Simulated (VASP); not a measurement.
## Mg27NO26 (a cell with a defect): electric field gradients with PBE

System: Mg27NO26 (a cell with a defect).

```xyz
54
Lattice="0.0000 6.3255 6.3255 6.3255 0.0000 6.3255 6.3255 6.3255 0.0000" Properties=species:S:1:pos:R:3 pbc="T T T"
Mg    0.0000    0.0000    0.0000
Mg    2.1085    2.1085    0.0000
Mg    4.2170    4.2170    0.0000
Mg    2.1085    0.0000    2.1085
Mg    4.2170    2.1085    2.1085
Mg    6.3255    4.2170    2.1085
Mg    4.2170    0.0000    4.2170
Mg    6.3255    2.1085    4.2170
Mg    8.4340    4.2170    4.2170
Mg    0.0000    2.1085    2.1085
Mg    2.1085    4.2170    2.1085
Mg    4.2170    6.3255    2.1085
Mg    2.1085    2.1085    4.2170
Mg    4.2170    4.2170    4.2170
Mg    6.3255    6.3255    4.2170
Mg    4.2170    2.1085    6.3255
Mg    6.3255    4.2170    6.3255
Mg    8.4340    6.3255    6.3255
Mg    0.0000    4.2170    4.2170
Mg    2.1085    6.3255    4.2170
Mg    4.2170    8.4340    4.2170
Mg    2.1085    4.2170    6.3255
Mg    4.2170    6.3255    6.3255
Mg    6.3255    8.4340    6.3255
Mg    4.2170    4.2170    8.4340
Mg    6.3255    6.3255    8.4340
Mg    8.4340    8.4340    8.4340
N     2.1085    2.1085    2.1085
O     4.2170    4.2170    2.1085
O     6.3255    6.3255    2.1085
O     4.2170    2.1085    4.2170
O     6.3255    4.2170    4.2170
O     8.4340    6.3255    4.2170
O     6.3255    2.1085    6.3255
O     8.4340    4.2170    6.3255
O    10.5425    6.3255    6.3255
O     2.1085    4.2170    4.2170
O     4.2170    6.3255    4.2170
O     6.3255    8.4340    4.2170
O     4.2170    4.2170    6.3255
O     6.3255    6.3255    6.3255
O     8.4340    8.4340    6.3255
O     6.3255    4.2170    8.4340
O     8.4340    6.3255    8.4340
O    10.5425    8.4340    8.4340
O     2.1085    6.3255    6.3255
O     4.2170    8.4340    6.3255
O     6.3255   10.5425    6.3255
O     4.2170    6.3255    8.4340
O     6.3255    8.4340    8.4340
O     8.4340   10.5425    8.4340
O     6.3255    6.3255   10.5425
O     8.4340    8.4340   10.5425
O    10.5425   10.5425   10.5425
```

| Quantity | Value |
| --- | --- |
| Program | VASP 6.6.1 |
| Task | electric field gradients |
| Functional | PBE |
| Potentials or basis | VASP PAW PBE potentials, release 64 (Mg, N, O) |
| Cutoff | 520 eV |
| k mesh | 3 × 3 × 3 |
| Occupations | fermi-dirac, width 0.01 eV |
| Spin | no spin polarisation |
| Dipole correction | no |
| Charge | -1 |
| Further INCAR settings | ALGO = Normal; EDIFF = 1e-08; NBANDS = 140; NELECT = 216.0 |

The largest force is 1.352 eV/Å and the largest electric field gradient by atom is Mg +0.3, -12.4, +1.0, -0.0 (each value once); N -0.0; O -12.9, +3.3, +3.2, -1.4 (each value once) V/Å².

Forces in eV/Å, atoms in the order of the input:
```
Mg   0.233  0.233  0.233
Mg   0.000  0.000  1.352
Mg  -0.233 -0.233  0.233
Mg   0.000  1.352  0.000
Mg  -1.352  0.000  0.000
Mg  -0.197  0.197  0.000
Mg  -0.233  0.233 -0.233
Mg  -0.197  0.000  0.197
Mg   0.000  0.197  0.197
Mg   1.352  0.000  0.000
Mg   0.000 -1.352  0.000
Mg   0.197 -0.197  0.000
Mg   0.000  0.000 -1.352
Mg  -0.233 -0.233 -0.233
Mg   0.233  0.233 -0.233
Mg   0.197  0.000 -0.197
Mg   0.233 -0.233  0.233
Mg   0.000 -0.197 -0.197
Mg   0.233 -0.233 -0.233
Mg   0.000 -0.197  0.197
Mg   0.197  0.000  0.197
Mg   0.000  0.197 -0.197
Mg  -0.233  0.233  0.233
Mg  -0.197  0.000 -0.197
Mg   0.197  0.197  0.000
Mg  -0.197 -0.197  0.000
Mg   0.000  0.000  0.000
N    0.000  0.000  0.000
O    0.631  0.631  0.000
O   -0.631 -0.631  0.000
O    0.631  0.000  0.631
O    0.014 -0.014 -0.014
O    0.000 -0.631  0.631
O   -0.631  0.000 -0.631
O    0.000  0.631 -0.631
O   -0.014  0.014  0.014
O    0.000  0.631  0.631
O   -0.014  0.014 -0.014
O   -0.631  0.000  0.631
O   -0.014 -0.014  0.014
O    0.014  0.014  0.014
O    0.000  0.000  0.215
O   -0.631  0.631  0.000
O    0.000  0.215  0.000
O   -0.215  0.000  0.000
O    0.000 -0.631 -0.631
O    0.631  0.000 -0.631
O    0.014 -0.014  0.014
O    0.631 -0.631  0.000
O    0.215  0.000  0.000
O    0.000 -0.215  0.000
O    0.014  0.014 -0.014
O    0.000  0.000 -0.215
O   -0.014 -0.014 -0.014
```

Levels at points of the mesh, in eV from the Fermi level:
| k point | band 105 | band 106 | band 107 | band 108 | band 109 | band 110 | band 111 | band 112 |
| --- | --- | --- | --- | --- | --- | --- | --- | --- |
| (0.00, 0.00, 0.00) | -2.73 | -0.26 | -0.26 | -0.26 | 2.13 | 4.86 | 4.96 | 4.96 |

Electric field gradients, principal values (V/Å²):
```tsv
atom	least	middle	greatest (by size)
1 Mg	-0.165	-0.165	0.330
2 Mg	6.178	6.178	-12.356
3 Mg	-0.165	-0.165	0.330
4 Mg	6.178	6.178	-12.356
5 Mg	6.178	6.178	-12.356
6 Mg	-0.129	-0.833	0.962
7 Mg	-0.165	-0.165	0.330
8 Mg	-0.129	-0.833	0.962
9 Mg	-0.129	-0.833	0.962
10 Mg	6.178	6.178	-12.356
11 Mg	6.178	6.178	-12.356
12 Mg	-0.129	-0.833	0.962
13 Mg	6.178	6.178	-12.356
14 Mg	-0.165	-0.165	0.330
15 Mg	-0.165	-0.165	0.330
16 Mg	-0.129	-0.833	0.962
17 Mg	-0.165	-0.165	0.330
18 Mg	-0.129	-0.833	0.962
19 Mg	-0.165	-0.165	0.330
20 Mg	-0.129	-0.833	0.962
21 Mg	-0.129	-0.833	0.962
22 Mg	-0.129	-0.833	0.962
23 Mg	-0.165	-0.165	0.330
24 Mg	-0.129	-0.833	0.962
25 Mg	-0.129	-0.833	0.962
26 Mg	-0.129	-0.833	0.962
27 Mg	0.000	0.000	0.000
28 N	0.000	0.000	-0.001
29 O	5.658	7.225	-12.884
30 O	5.657	7.227	-12.884
31 O	5.658	7.225	-12.884
32 O	-1.622	-1.629	3.251
33 O	5.657	7.224	-12.881
34 O	5.657	7.227	-12.884
35 O	5.657	7.224	-12.881
36 O	-1.625	-1.627	3.252
37 O	5.658	7.225	-12.884
38 O	-1.622	-1.629	3.251
39 O	5.657	7.224	-12.881
40 O	-1.622	-1.629	3.251
41 O	-1.623	-1.623	3.246
42 O	0.712	0.718	-1.430
43 O	5.657	7.224	-12.881
44 O	0.712	0.718	-1.430
45 O	0.714	0.714	-1.428
46 O	5.657	7.227	-12.884
47 O	5.657	7.224	-12.881
48 O	-1.625	-1.627	3.252
49 O	5.657	7.224	-12.881
50 O	0.712	0.718	-1.430
51 O	0.714	0.714	-1.428
52 O	-1.625	-1.627	3.252
53 O	0.714	0.714	-1.428
54 O	-1.625	-1.625	3.251
```

It took 19 min on 1 thread of Intel(R) Xeon(R) Platinum 8259CL CPU @ 2.50GHz (Skylake/Cascade Lake), with other jobs on the host, peak memory 0.8 GiB.

Caveat: the cell carries a net charge on a neutralising background, which shifts energy and pressure; the cell is charged against a uniform background, so pressure and absolute levels hang on convention; without QUAD_EFG the Cq values of the log hold for a quadrupole moment of 1 mb, not for the nuclei.
